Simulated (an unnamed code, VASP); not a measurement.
# SnO2 in VASP and in the unnamed code

The input INCAR:

```
PREC     = Accurate       # precision mode
ENCUT    = 600            # plane-wave cutoff, eV
EDIFF    = 1E-6           # SCF threshold, eV
ISMEAR   = -1             # smearing method
SIGMA    = 0.05           # smearing width, eV
LREAL    = F              # projectors in reciprocal space
LASPH    = T              # aspherical terms in the spheres
NELM     = 60             # most SCF steps
ALGO     = Normal         # electronic algorithm
ISIF     = 3              # what is computed and relaxed
LWAVE    = F              # write WAVECAR
LCHARG   = F              # write CHGCAR
GGA      = PE             # functional
IVDW     = 12             # dispersion correction
IBRION   = 2              # ionic algorithm
NSW      = 60             # ionic steps
EDIFFG   = -0.01          # ionic threshold
```

File KPOINTS:

```
Automatic mesh
0
Gamma
  4 4 4
```

Contents of POSCAR:

```
SnO2
1.0
    5.1752560000      0.0000000000      0.0000000000
    0.0000000000      5.1752560000      0.0000000000
    0.0000000000      0.0000000000      5.1752560000
Sn O
4 8
Direct
    0.0000000000      0.0000000000      0.0000000000
    0.5000000000      0.0000000000      0.5000000000
    0.5000000000      0.5000000000      0.0000000000
    0.0000000000      0.5000000000      0.5000000000
    0.6610980000      0.8389020000      0.1610980000
    0.8389020000      0.1610980000      0.6610980000
    0.1610980000      0.6610980000      0.8389020000
    0.3389020000      0.3389020000      0.3389020000
    0.6610980000      0.6610980000      0.6610980000
    0.8389020000      0.3389020000      0.1610980000
    0.1610980000      0.8389020000      0.3389020000
    0.3389020000      0.1610980000      0.8389020000
```

File input.yaml:

```yaml
crystal:
  lattice:
    - [5.175256, 0.0, 0.0]
    - [0.0, 5.175256, 0.0]
    - [0.0, 0.0, 5.175256]
  atoms:
    - { symbol: Sn, position: [0.0, 0.0, 0.0] }
    - { symbol: Sn, position: [0.5, 0.0, 0.5] }
    - { symbol: Sn, position: [0.5, 0.5, 0.0] }
    - { symbol: Sn, position: [0.0, 0.5, 0.5] }
    - { symbol: O, position: [0.661098, 0.838902, 0.161098] }
    - { symbol: O, position: [0.838902, 0.161098, 0.661098] }
    - { symbol: O, position: [0.161098, 0.661098, 0.838902] }
    - { symbol: O, position: [0.338902, 0.338902, 0.338902] }
    - { symbol: O, position: [0.661098, 0.661098, 0.661098] }
    - { symbol: O, position: [0.838902, 0.338902, 0.161098] }
    - { symbol: O, position: [0.161098, 0.838902, 0.338902] }
    - { symbol: O, position: [0.338902, 0.161098, 0.838902] }
hamiltonian:
  xc: pbe
  pseudopotentials: { kind: paw }
  dispersion: d3bj
kpoints:
  mp_grid: { grid: [4, 4, 4] }
scf:
  occupations: { method: fermi_dirac, width: 0.05 }
output:
  forces: true
  stress: true
  eigenvalues: true
  write_density: true
  write_potential: true
  elf: true
  volumetric_format: npy
relax:
  f_tol: 0.01
  max_steps: 40
  cell: { stress_tol: 0.05 }
```

Alike in both runs: task relaxation of cell and atoms; functional PBE; dispersion D3(BJ); k mesh 4 × 4 × 4; occupations fermi-dirac, width 0.05 eV; no spin polarisation.

|  | VASP | unnamed code |
| --- | --- | --- |
| version | VASP 6.6.1 | unnamed code |
| potentials or method | VASP PAW PBE potentials, release 64 (Sn_d, O) | unnamed-code PAW |
| plane-wave cutoff (eV) | 600 | 420 |
| valence electrons in the cell | 104 | 104 |

```csv
,VASP,unnamed code,unnamed code less VASP
"gap on the k mesh at the Fermi level, each at its own relaxed structure (eV)",0.74,0.77,+0.025
relaxed volume (Å³/atom),11.34,11.32,-0.019
relaxed length of the cell vector where the two differ most in proportion (Å),5.144,5.141,-0.0029
```

Noted on the unnamed code's run: the plane-wave basis is chosen anew once the cell has moved, so the energies of steps on either side of that aren't comparable.

Time and hardware:

|  | VASP | unnamed code |
| --- | --- | --- |
| wall time | not given | 20 s |
| run on | 1 core | 4 threads |
| processor | Intel Xeon Platinum 8375C (Ice Lake) | Arm Neoverse N1 |
| launch command | `mpirun -np 1 vasp_std > vasp.out` | `dft run input.yaml --threads 4 --pin off --max-ram 11264MiB --backend cpu --events-out ev --progress --plain --runs-dir out` |

Each run was timed once on a host shared with other jobs, which can slow it. The unnamed code's time covers its whole relaxation, of 6 steps. The unnamed code was a development build. These times show the scale of the cost.
